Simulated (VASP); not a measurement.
A run of VASP 6.6.1:

The input INCAR:

```
ALGO = Normal
EDIFF = 1E-6
ENCUT = 520
GGA = PE
ISIF = 2
ISMEAR = 0
LASPH = True
LCHARG = False
LREAL = False
LWAVE = False
NBANDS = 38
NELM = 60
PREC = Accurate
SIGMA = 0.2
```

Contents of KPOINTS:

```
k-points
0
Gamma
  5 5 2
```

Contents of POSCAR:

```
Ta5Si
1.0
    3.3701299836      0.0000000000      0.0000000000
    0.0000000000      3.3701299836      0.0000000000
    0.0000000000      0.0000000000      9.2046691145
Ta Si
5 1
Direct
    0.5000000000      0.5000000000      0.1518934117
    0.0000000000      0.0000000000      0.3208025244
    0.5000000000      0.5000000000      0.8481065883
    0.0000000000      0.0000000000      0.6791974756
    0.5000000000      0.5000000000      0.5000000000
    0.0000000000      0.0000000000      0.0000000000
```

Potentials or basis: VASP PAW PBE potentials, release 64 (Ta_pv, Si).

Command:

```bash
$ cat potpaw_PBE.64/Ta_pv/POTCAR potpaw_PBE.64/Si/POTCAR > POTCAR
$ mpirun -np 1 vasp_std > vasp.out
```

Hardware: 1 thread of Intel(R) Xeon(R) 6975P-C (Granite Rapids), with other jobs on the host.

Question: How long does it take, and how much memory?

Answer: It took 28 s on 1 thread of Intel(R) Xeon(R) 6975P-C (Granite Rapids), with other jobs on the host, peak memory 0.23 GiB. Counts: scf iterations 15, k points 12.
